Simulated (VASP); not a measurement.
A run of VASP 6.6.1:

Contents of INCAR:

```
ALGO = Normal ; EDIFF = 1E-6
ENCUT = 520 ; ISIF = 2
ISMEAR = 0 ; LASPH = True
LCHARG = True ; LELF = True
LREAL = False ; LVHAR = True
LWAVE = False ; NBANDS = 16
NELM = 60 ; PREC = Accurate
SIGMA = 0.15
```

The input KPOINTS:

```
k-points
0
Gamma
  26 26 6
```

File POSCAR:

```
Si
1.0
   -2.6084914272      0.0000000000      0.0000000000
   -1.3042457136     -2.2590198415      0.0000000000
    0.0000000000      0.0000000000     10.1330448238
Si
4
Direct
    0.0000000000      0.0000000000      0.8534122143
    0.0000000000      0.0000000000      0.1219160306
    0.0000000000      0.0000000000      0.3657480918
    0.0000000000      0.0000000000      0.6095801531
```

Potentials or basis: VASP PAW LDA potentials, release 64 (Si).

Launch:

```sh
$ cat potpaw_LDA.64/Si/POTCAR > POTCAR
$ mpirun -np 1 vasp_std > vasp.out
```

Hardware: 1 thread of AMD EPYC 9R14 (Zen 4), with other jobs on the host.

Problem. How long does it take, and how much memory?

Solution. It took 2.7 min on 1 thread of AMD EPYC 9R14 (Zen 4), on a shared host, peak memory 0.26 GiB. Counts: scf iterations 13, k points 280.
